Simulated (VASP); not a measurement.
Input of a VASP 6.6.1 run:

Contents of INCAR:

```
SYSTEM = CmTe
PREC = Accurate
ENCUT = 520
EDIFF = 1E-6
ISMEAR = 0
SIGMA = 0.05
LREAL = .False.
LASPH = .True.
NELM = 150
ALGO = Normal
ISIF = 2
LWAVE = .False.
LCHARG = .False.
ISPIN = 2
MAGMOM = 7 7 0 0
LORBIT = 11
LMAXMIX = 6
GGA = PS
NBANDS = 36
```

The input KPOINTS:

```
Automatic mesh
0
Gamma
  4 4 4
  0 0 0
```

POSCAR

```
CmTe
1.0
    4.8007393888      0.0000000000      0.0000000000
   -2.4003696944      4.1575622676      0.0000000000
    0.0000000000      0.0000000000      6.6910553957
Cm Te
2 2
Direct
    0.3333333333      0.6666666667      0.2500000000
    0.6666666667      0.3333333333      0.7500000000
    0.0000000000      0.0000000000      0.0000000000
    0.0000000000      0.0000000000      0.5000000000
```

Potentials or basis: VASP PAW PBE potentials, release 64 (Cm, Te).

Command:

```console
$ cat potpaw_PBE.64/Cm/POTCAR potpaw_PBE.64/Te/POTCAR > POTCAR
$ mpirun -np 1 vasp_std > vasp.out
```

**Question.** Predict the pressure.

**Answer.** -5.0 GPa.

**Question.** Estimate the net moment.

**Answer.** 13.75 μB per cell.

**Question.** Estimate the site moments.

**Answer.** Cm +6.61; Te -0.06 μB.

Stress tensor (GPa, compression positive):
```
-9.27  0.00  0.00
 0.00 -9.27  0.00
 0.00  0.00  3.59
```

Caveat: the k points lie up to 0.38 Å⁻¹ apart; the magnetic or orbital state may not be the lowest; the PAW data sets were made with another functional, which shifts forces and pressure a little.

Time and hardware: the PBEsol single point behind this (4 atoms in its input) took 5.7 min on one MPI rank of Intel Xeon Platinum 8488C (Sapphire Rapids). The host was shared with other jobs.
